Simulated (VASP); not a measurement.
Write the native input for VASP 6.6.1 that does the following.

- Task: single point
- Functional: PBE
- Potentials or basis: VASP PAW PBE potentials, release 64 (Be, C)
- Cutoff: 600 eV
- k mesh: 18 × 18 × 18
- Occupations: gaussian, width 0.05 eV
- Spin: no spin polarisation
- Dipole correction: no
- Further INCAR settings: ALGO = Normal; EDIFF = 1e-06; NBANDS = 11

The structure of Be2C lies in POSCAR:

```
Be2C
1.0
    0.0000000000      2.1650005600      2.1650005600
    2.1650005600      0.0000000000      2.1650005600
    2.1650005600      2.1650005600      0.0000000000
Be C
2 1
Direct
    0.2500000000      0.2500000000      0.2500000000
    0.7500000000      0.7500000000      0.7500000000
    0.0000000000      0.0000000000      0.0000000000
```

These files were run (other wordings do the same):

INCAR

```
SYSTEM = Be2C
PREC     = Accurate       ! precision mode
ENCUT    = 600            ! plane-wave cutoff, eV
EDIFF    = 1E-6           ! SCF threshold, eV
ISMEAR   = 0              ! smearing method
SIGMA    = 0.05           ! smearing width, eV
LREAL    = .FALSE.        ! projectors in reciprocal space
LASPH    = .TRUE.         ! aspherical terms in the spheres
NELM     = 120            ! most SCF steps
ALGO     = Normal         ! electronic algorithm
ISIF     = 2              ! what is computed and relaxed
LWAVE    = .FALSE.        ! write WAVECAR
LCHARG   = .FALSE.        ! write CHGCAR
GGA      = PE             ! functional
NBANDS   = 11             ! bands
GGA_COMPAT= .FALSE.
```

KPOINTS

```
regular mesh
0
G
  18 18 18
  0 0 0
```

Potentials or basis: VASP PAW PBE potentials, release 64 (Be, C).

Launch:

```console
$ cat potpaw_PBE.64/Be/POTCAR potpaw_PBE.64/C/POTCAR > POTCAR
$ mpirun -np 1 vasp_std > vasp.out
```

Results of the run:

The pressure is 0.0 GPa and the band gap on the k mesh is 1.16 eV (least direct gap 4.13 eV).

Wall time 30 s on 1 thread of AMD EPYC 7R43 64-Core Processor (Zen 3), on a shared host, peak memory 0.14 GiB.
